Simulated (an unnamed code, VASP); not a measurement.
# One calculation of Rb3P2, two programs

```
CELL_PARAMETERS angstrom
4.82947 2.78829 5.05279
-4.82947 2.78829 5.05279
0.00000 -5.57659 5.05279
ATOMIC_POSITIONS crystal
Rb 0.08609 0.41391 0.75000
Rb 0.75000 0.08609 0.41391
Rb 0.41391 0.75000 0.08609
Rb 0.91391 0.58609 0.25000
Rb 0.25000 0.91391 0.58609
Rb 0.58609 0.25000 0.91391
P 0.82244 0.82244 0.82244
P 0.67756 0.67756 0.67756
P 0.17756 0.17756 0.17756
P 0.32244 0.32244 0.32244
```

Alike in both runs: functional PBE; k mesh 6 × 6 × 6; occupations gaussian, width 0.1 eV; no spin polarisation.

The unnamed code relaxed the structure, and its values are those at the end. VASP's run is a single point on that final structure, the one shown.

```csv
,VASP,unnamed code
version,VASP 6.6.1,unnamed code
potentials or method,"VASP PAW PBE potentials, release 64 (Rb_sv, P)","scalar-relativistic, plane waves, PAW"
plane-wave cutoff (eV),520,420
valence electrons in the cell,74,74
```

VASP gave:

| Quantity | Value |
| --- | --- |
| gap on the k mesh at the Fermi level (eV) | none |
| pressure (GPa) | 0.0 |
| rms of the force components (eV/Å) | 0.016 |

Q: Estimate the unnamed code's values.

A: gap on the k mesh at the Fermi level (eV): none; pressure (GPa): 0.0; rms of the force components (eV/Å): 0.002.

A gap of «none» marks a metal or a gap that the smearing closes. The functional is the same, so the differences come from potentials, cutoffs and numerics.

Time and hardware:

|  | unnamed code | VASP |
| --- | --- | --- |
| wall time | 141 s | not given |
| run on | 1 thread | 1 core |
| processor | Intel Xeon Platinum 8488C (Sapphire Rapids) | AMD EPYC 9R45 (Zen 5) |
| launch command | `dft run input.yaml --threads 1 --pin off --max-ram 2560MiB --backend cpu --events-out ev --progress --plain --runs-dir out` | `mpirun -np 1 vasp_std > vasp.out` |

Each time is that of a single run on a host shared with other jobs, which can slow it. The unnamed code's time covers its whole relaxation, of 3 steps. The unnamed code was a development build.
